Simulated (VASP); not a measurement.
A run of VASP 6.6.1:

The input INCAR:

```
ALGO = Normal ; EDIFF = 1E-6
ENCUT = 600 ; GGA = PE
GGA_COMPAT = F ; ISIF = 2
ISMEAR = 0 ; LASPH = T
LCHARG = F ; LREAL = F
LWAVE = F ; NBANDS = 40
NELM = 120 ; PREC = Accurate
SIGMA = 0.2
```

The input KPOINTS:

```
k-points
0
Gamma
  4 4 3
```

Contents of POSCAR:

```
Hf4F3
1.0
    5.1056761535      0.0000000028      0.0000000000
   -2.5528380792      4.4216452510      0.0000000000
    0.0000000000      0.0000000000      6.6004733133
Hf F
4 3
Direct
    0.3333333333      0.6666666667      0.2345545286
    0.6666666667      0.3333333333      0.2345545286
    0.3333333333      0.6666666667      0.7887007877
    0.6666666667      0.3333333333      0.7887007877
    0.5000000000      0.0000000000      0.5115607025
    0.0000000000      0.5000000000      0.5115607025
    0.5000000000      0.5000000000      0.5115607025
```

Potentials or basis: VASP PAW PBE potentials, release 64 (Hf_pv, F).

The run is started by

```bash
$ cat potpaw_PBE.64/Hf_pv/POTCAR potpaw_PBE.64/F/POTCAR > POTCAR
$ mpirun -np 1 vasp_std > vasp.out
```

Hardware: 1 thread of Intel Xeon 8481C, on a shared host.

Task: Estimate the wall time of this run.

Result: It took 91 s on 1 thread of Intel Xeon 8481C (shared host), peak memory 0.31 GiB. Counts: scf iterations 17, k points 8.
